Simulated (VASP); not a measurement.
# ZnSe (I-4m2) in VASP: a series of runs

Runs on ZnSe. Level: PBEsol. Tasks: single point.

Everything below comes from runs of VASP 6.6.1. Logs are shortened: lines on timing, memory, paths and dates and some standing lists are left out, and cuts for length are marked.

### 1 The cell of the first run

The structure is tetragonal, space group I-4m2 (No. 119). The conventional cell has a = 3.963 Å, b = 3.963 Å, c = 5.667 Å, α = 90.00°, β = 90.00°, γ = 90.00°. Zn (site symmetry -4m2) has 4 Se at 2.44 Å within 3.2 Å. Within 3.2 Å of Se (site symmetry -4m2) lie 4 Zn at 2.44 Å.

### 2 Single point, PBEsol, non-collinear spin, zero start, spin-orbit coupling (film at in-plane strain -0.005)

INCAR reads:

```
ALGO = Normal
EDIFF = 1E-6
ENCUT = 520
GGA = PS
GGA_COMPAT = F
ISIF = 2
ISMEAR = 0
LASPH = T
LCHARG = F
LORBIT = 11
LORBMOM = T
LREAL = F
LSORBIT = T
LWAVE = F
MAGMOM = 0 0 0 0 0 0
NBANDS = 30
NELM = 150
PREC = Accurate
SIGMA = 0.01
```

KPOINTS reads:

```
k-points
0
Gamma
  8 8 8
```

POSCAR reads:

```
ZnSe
1.0
    2.8025095597      2.8025095597      0.0000000000
   -2.8025095597      2.8025095597      0.0000000000
    0.0000000000      2.8025095597      2.8336234408
Zn Se
1 1
Direct
    0.0000000000      0.0000000000      0.0000000000
    0.7500000000      0.2500000000      0.5000000000
```

Potentials or basis: VASP PAW PBE potentials, release 64 (Zn, Se).

Command:

```bash
> cat potpaw_PBE.64/Zn/POTCAR potpaw_PBE.64/Se/POTCAR > POTCAR
> mpirun -np 1 vasp_ncl > vasp.out
```

OUTCAR:

```text
EDIFF = 1E-6
   ENCUT = 520
   GGA = PS
   ISIF = 2
   ISMEAR = 0
   LASPH = T
   LORBIT = 11
   LREAL = F
   LSORBIT = T
   NELM = 150
   PREC = Accurate

 ion  position               nearest neighbor table
   1  0.000  0.000  0.000-   2 2.44   2 2.44   2 2.44   2 2.44
   2  0.750  0.250  0.500-   1 2.44   1 2.44   1 2.44   1 2.44

  LATTYP: Found a body centered tetragonal cell.
 ALAT       =     3.9633470280
 C/A-ratio  =     1.4299143733

  Lattice vectors:

 A1 = (   2.8025095597,   0.0000000000,  -2.8336234408)
 A2 = (  -2.8025095597,   0.0000000000,  -2.8336234408)
 A3 = (   0.0000000000,   2.8025095597,   2.8336234408)

Analysis of symmetry for initial positions (statically):
=====================================================================
 Subroutine PRICEL returns:
 Original cell was already a primitive cell.

 Routine SETGRP: Setting up the symmetry group for a
 body centered tetragonal supercell.

 Subroutine GETGRP returns: Found  8 space group operations
 (whereof  8 operations were pure point group operations)
 out of a pool of 16 trial point group operations.

The static configuration has the point symmetry D_2d.

Analysis of symmetry for dynamics (positions and initial velocities):
=====================================================================
 Subroutine PRICEL returns:
 Original cell was already a primitive cell.

 Routine SETGRP: Setting up the symmetry group for a
 body centered tetragonal supercell.

 Subroutine GETGRP returns: Found  8 space group operations
 (whereof  8 operations were pure point group operations)
 out of a pool of 16 trial point group operations.

The dynamic configuration has the point symmetry D_2d.

Analysis of structural, dynamic, and magnetic symmetry:
=====================================================================
 Subroutine PRICEL returns:
 Original cell was already a primitive cell.

 Routine SETGRP: Setting up the symmetry group for a
 body centered tetragonal supercell.

 Subroutine GETGRP returns: Found  8 space group operations
 (whereof  8 operations were pure point group operations)
 out of a pool of 16 trial point group operations.

The overall configuration has the point symmetry D_2d.

 Subroutine INISYM returns: Found  8 space group operations
 (whereof  8 operations are pure point group operations),
 and found     1 'primitive' translations

----------------------------------------------------------------------------------------

                                     Primitive cell

  volume of cell :      44.5109

  direct lattice vectors                    reciprocal lattice vectors
     2.802509560  2.802509560  0.000000000     0.178411523  0.178411523 -0.176452521
    -2.802509560  2.802509560  0.000000000    -0.178411523  0.178411523 -0.176452521
     0.000000000  2.802509560  2.833623441     0.000000000  0.000000000  0.352905042

  length of vectors
     3.963347028  3.963347028  3.985408591     0.307890948  0.307890948  0.352905042

  position of ions in fractional coordinates (direct lattice)
     0.000000000  0.000000000  0.000000000
     0.750000000  0.250000000  0.500000000

  ion indices of the primitive-cell ions
   primitive index   ion index
                 1           1
                 2           2

----------------------------------------------------------------------------------------

 KPOINTS: k-points

Automatic generation of k-mesh.
 Grid dimensions read from file:
 generate k-points for:    8    8    8

 Generating k-lattice:

  Cartesian coordinates                     Fractional coordinates (reciprocal lattice)
     0.022301440  0.022301440 -0.022056565     0.125000000  0.000000000  0.000000000
    -0.022301440  0.022301440 -0.022056565     0.000000000  0.125000000  0.000000000
     0.000000000  0.000000000  0.044113130     0.000000000  0.000000000  0.125000000

  Length of vectors
     0.038486368  0.038486368  0.044113130

  Shift w.r.t. Gamma in fractional coordinates (k-lattice)
     0.000000000  0.000000000  0.000000000

 Subroutine IBZKPT returns following result:
 ===========================================

 Found     87 irreducible k-points:

 Following reciprocal coordinates:
            Coordinates               Weight
  0.000000  0.000000  0.000000      1.000000
  0.125000  0.000000 -0.000000      4.000000
 -0.125000  0.000000  0.000000      4.000000
  0.250000  0.000000 -0.000000      4.000000
 -0.250000  0.000000  0.000000      4.000000
[... 42 lines left out ...]
   IBRION =     -1    ionic relax: 0-MD 1-quasi-New 2-CG
   NFREE  =      0    steps in history (QN), initial steepest desc. (CG)
   ISIF   =      2    stress and relaxation
   ISYM   =      2    0-nonsym 1-usesym 2-fastsym
   POTIM  = 0.5000    time-step for ionic-motion
   TEBEG  =    0.0;   TEEND  =   0.0 temperature during run
   PSTRESS=    0.0 pullay stress
   NELECT =      18.0000    total number of electrons
   NUPDOWN=      -1.0000    fix difference up-down
   EMIN   =  10.00;   EMAX   =-10.00  energy-range for DOS
   EFERMI =   0.00;   METHOD = LEGACY
   ISMEAR =     0;   SIGMA  =   0.01  broadening in eV -4-tet -1-fermi 0-gaus
   EFERMI_NEDOS =   21; number of points for ismear=-14 and -15
   IALGO  =     38    algorithm
   IMIX   =      4    mixing-type and parameters
     AMIX     =   0.40;   BMIX     =  1.00
     AMIX_MAG =   1.60;   BMIX_MAG =  1.00
  volume/ion in A,a.u.               =      22.26       150.19
  Fermi-wavevector in a.u.,A,eV,Ry     =   1.210627  2.287753 19.940927  1.465617
  Thomas-Fermi vector in A             =   2.346167
   LORBIT       =     11    0 simple, 1 ext, 2 COOP (PROOUT), +10 PAW based schemes
   GGA     = PS    functional components
   LHFCALC =     F    Hartree Fock is set to
   AEXX    =    0.0000 exact exchange contribution
   IVDW    =     0    specifies the selected vdW correction
   LEPSILON=     F    determine dielectric tensor
   LRPA    =     F    only Hartree local field effects (RPA)
 Gauss-broadening in eV      SIGMA  =   0.01
  energy-cutoff  :      520.00
  volume of cell :       44.51
 maximum number of plane-waves:      2486
 NGX is ok and might be reduce to    30

 number of electron      17.9999994 magnetization      -0.0000000     -0.0000000     -0.0000000

 number of electron      17.9999994 magnetization      -0.0000000     -0.0000000      0.0000000

 number of electron      17.9999994 magnetization       0.0000000      0.0000000      0.0000000

 number of electron      17.9999994 magnetization       0.0000000     -0.0000000      0.0000000

 Free energy of the ion-electron system (eV)
  ---------------------------------------------------
  ext. energy  EPLUGINS =         0.00000000
  ---------------------------------------------------
  free energy    TOTEN  =        -6.79496182 eV

  energy without entropy =       -6.79496182  energy(sigma->0) =       -6.79496182

 E-fermi :   1.8893     XC(G=0):  -9.6281

 val. band max:        1.8220539411   @ k =   0.0000   0.0000   0.0000
 cond. band min:       2.9407833015   @ k =   0.0000   0.0000   0.0000
 fundamental gap:      1.1187293604
 Fermi energy:         1.8893182552

 k-point     1 :       0.0000    0.0000    0.0000
  band No.  band energies     occupation
      1     -11.7490      1.00000
      2     -11.7490      1.00000
      3      -5.0714      1.00000
      4      -5.0714      1.00000
      5      -5.0686      1.00000
      6      -5.0686      1.00000
[... 781 lines left out ...]
     29      14.9898      0.00000
     30      14.9960      0.00000

 [... further k-points ...]

------------------------ aborting loop because EDIFF is reached ----------------------------------------

  FORCE on cell =-STRESS in cart. coord.  units (eV):
  Direction    XX          YY          ZZ          XY          YZ          ZX
  --------------------------------------------------------------------------------------
  -------------------------------------------------------------------------------------
  Total        0.2026083      0.2026083      0.0909345      0.0000000      0.0000000     -0.0000000
  in kB        7.2929213      7.2929213      3.2732037      0.0000000      0.0000000     -0.0000000
  external PRESSURE =       5.9530155 kB  Pullay stress =       0.0000000 kB

 VOLUME and BASIS-vectors are now :
 -----------------------------------------------------------------------------
  energy-cutoff  :      520.00
  volume of cell :       44.51
      direct lattice vectors                 reciprocal lattice vectors
     2.802509560  2.802509560  0.000000000     0.178411523  0.178411523 -0.176452521
    -2.802509560  2.802509560  0.000000000    -0.178411523  0.178411523 -0.176452521
     0.000000000  2.802509560  2.833623441     0.000000000  0.000000000  0.352905042

 POSITION                                       TOTAL-FORCE (eV/Angst)
 -----------------------------------------------------------------------------------
      0.00000      0.00000      0.00000         0.000000      0.000000      0.000000
      1.40125      4.20376      1.41681        -0.000000     -0.000000      0.000000
 -----------------------------------------------------------------------------------
    total drift:                               -0.000000      0.000000     -0.000000

  FREE ENERGIE OF THE ION-ELECTRON SYSTEM (eV)
  ---------------------------------------------------
  free  energy   TOTEN  =        -6.7949618199 eV

  energy  without entropy=       -6.7949618199  energy(sigma->0) =       -6.79496182

 orbital moment (x)

 # of ion     p       d       tot
 ----------------------------------------
  1         0.000   0.000   0.000
  2         0.000  -0.000   0.000
 ----------------------------------------
            0.000   0.000   0.000

 orbital moment (y)

 # of ion     p       d       tot
 ----------------------------------------
  1         0.000   0.000   0.000
  2         0.000  -0.000  -0.000
 ----------------------------------------
            0.000   0.000   0.000

 orbital moment (z)

 # of ion     p       d       tot
 ----------------------------------------
  1         0.000   0.000   0.000
  2         0.000   0.000   0.000
 ----------------------------------------
            0.000   0.000   0.000

 Spin-Orbit-Coupling matrix elements

 Ion:    1  E_soc:     -0.0088221
 l=   1
     0.0000000    -0.0004988    -0.0004989
    -0.0004988     0.0000000    -0.0004988
    -0.0004989    -0.0004988     0.0000000
 l=   2
     0.0000000    -0.0001961     0.0000000    -0.0001961    -0.0007756
    -0.0001961     0.0000000    -0.0005816    -0.0001961    -0.0001938
     0.0000000    -0.0005816     0.0000000    -0.0005816     0.0000000
    -0.0001961    -0.0001961    -0.0005816     0.0000000    -0.0001938
    -0.0007756    -0.0001938     0.0000000    -0.0001938     0.0000000
 l=   3
     0.0000000     0.0000000     0.0000000     0.0000000     0.0000000     0.0000000     0.0000000
     0.0000000     0.0000000     0.0000000     0.0000000     0.0000000     0.0000000     0.0000000
     0.0000000     0.0000000     0.0000000     0.0000000     0.0000000     0.0000000     0.0000000
     0.0000000     0.0000000     0.0000000     0.0000000     0.0000000     0.0000000     0.0000000
     0.0000000     0.0000000     0.0000000     0.0000000     0.0000000     0.0000000     0.0000000
     0.0000000     0.0000000     0.0000000     0.0000000     0.0000000     0.0000000     0.0000000
     0.0000000     0.0000000     0.0000000     0.0000000     0.0000000     0.0000000     0.0000000

 Ion:    2  E_soc:     -0.0368620
 l=   1
     0.0000000    -0.0061299    -0.0061458
    -0.0061299     0.0000000    -0.0061299
    -0.0061458    -0.0061299     0.0000000
 l=   2
     0.0000000    -0.0000040     0.0000000    -0.0000040    -0.0000045
    -0.0000040     0.0000000    -0.0000034    -0.0000041    -0.0000011
     0.0000000    -0.0000034     0.0000000    -0.0000034     0.0000000
    -0.0000040    -0.0000041    -0.0000034     0.0000000    -0.0000011
    -0.0000045    -0.0000011     0.0000000    -0.0000011     0.0000000
 l=   3
     0.0000000     0.0000000     0.0000000     0.0000000     0.0000000     0.0000000     0.0000000
     0.0000000     0.0000000     0.0000000     0.0000000     0.0000000     0.0000000     0.0000000
     0.0000000     0.0000000     0.0000000     0.0000000     0.0000000     0.0000000     0.0000000
     0.0000000     0.0000000     0.0000000     0.0000000     0.0000000     0.0000000     0.0000000
     0.0000000     0.0000000     0.0000000     0.0000000     0.0000000     0.0000000     0.0000000
     0.0000000     0.0000000     0.0000000     0.0000000     0.0000000     0.0000000     0.0000000
     0.0000000     0.0000000     0.0000000     0.0000000     0.0000000     0.0000000     0.0000000

 total charge

# of ion       s       p       d       tot
------------------------------------------
    1        0.543   0.468   9.786  10.798
    2        1.437   2.424   0.033   3.893
--------------------------------------------------
tot          1.980   2.892   9.819  14.691

 magnetization (x)

# of ion       s       p       d       tot
------------------------------------------
    1        0.000   0.000   0.000   0.000
    2       -0.000  -0.000   0.000  -0.000
--------------------------------------------------
tot          0.000  -0.000   0.000   0.000

 magnetization (y)

# of ion       s       p       d       tot
------------------------------------------
    1        0.000   0.000   0.000   0.000
    2        0.000   0.000   0.000   0.000
--------------------------------------------------
tot          0.000   0.000   0.000   0.000

 magnetization (z)

# of ion       s       p       d       tot
------------------------------------------
    1        0.000  -0.000  -0.000   0.000
    2        0.000   0.000  -0.000   0.000
--------------------------------------------------
tot          0.000  -0.000  -0.000   0.000
```

Wall time 7.6 min (1 thread of Intel Xeon 8259CL, shared host); peak memory 0.39 GiB.

Results:

| Property | Result |
| --- | --- |
| Free energy | -6.7950 eV |
| Pressure | 0.6 GPa |
| Net moment | 0.00 μB per cell |
| Valence electrons inside the program's atomic spheres | Zn 10.80; Se 3.89 |

Moments on the atoms (μB; x, y, z):
```
Zn  0.00 0.00 0.00
Se  0.00 0.00 0.00
```

Caveat: the cell differs from its parent crystal (film at in-plane strain -0.005); the PAW data sets were made with another functional, which shifts forces and pressure a little.

### 3 Single point, PBEsol, non-collinear spin, zero start, spin-orbit coupling (film at in-plane strain +0.005)

INCAR reads:

```
SYSTEM = ZnSe
ALGO = Normal
EDIFF = 1E-6
ENCUT = 520
GGA = PS
GGA_COMPAT = .False.
ISIF = 2
ISMEAR = 0
LASPH = .True.
LCHARG = .False.
LORBIT = 11
LORBMOM = .True.
LREAL = .False.
LSORBIT = .True.
LWAVE = .False.
MAGMOM = 0 0 0 0 0 0
NBANDS = 30
NELM = 150
PREC = Accurate
SIGMA = 0.01
```

KPOINTS reads:

```
k-points
0
Gamma
  8 8 8
  0 0 0
```

POSCAR reads:

```
ZnSe
1.0
    2.8306754850      2.8306754850      0.0000000000
   -2.8306754850      2.8306754850      0.0000000000
    0.0000000000      2.8306754850      2.8000429139
Zn Se
1 1
Direct
    0.0000000000      0.0000000000      0.0000000000
    0.7500000000      0.2500000000      0.5000000000
```

Potentials or basis: VASP PAW PBE potentials, release 64 (Zn, Se).

Command:

```bash
> cat potpaw_PBE.64/Zn/POTCAR potpaw_PBE.64/Se/POTCAR > POTCAR
> mpirun -np 1 vasp_ncl > vasp.out
```

Run time: 7.1 min. Hardware: 1 thread of Intel Xeon 8259CL, shared host; peak memory 0.39 GiB.

The run converged. Its results:

```
Free energy                                           : -6.7956 eV
Pressure                                              : 0.1 GPa
Net moment                                            : 0.00 μB per cell
Valence electrons inside the program's atomic spheres : Zn 10.79; Se 3.89
```

Stress tensor (GPa, compression positive):
```
-0.06  0.00  0.00
 0.00 -0.06  0.00
 0.00  0.00  0.32
```

Moments on the atoms (μB; x, y, z):
```
Zn  0.00 0.00 0.00
Se  0.00 0.00 0.00
```

Caveat: the cell differs from its parent crystal (film at in-plane strain +0.005); the PAW data sets were made with another functional, which shifts forces and pressure a little.

(Part 1 of 2 ends here.)
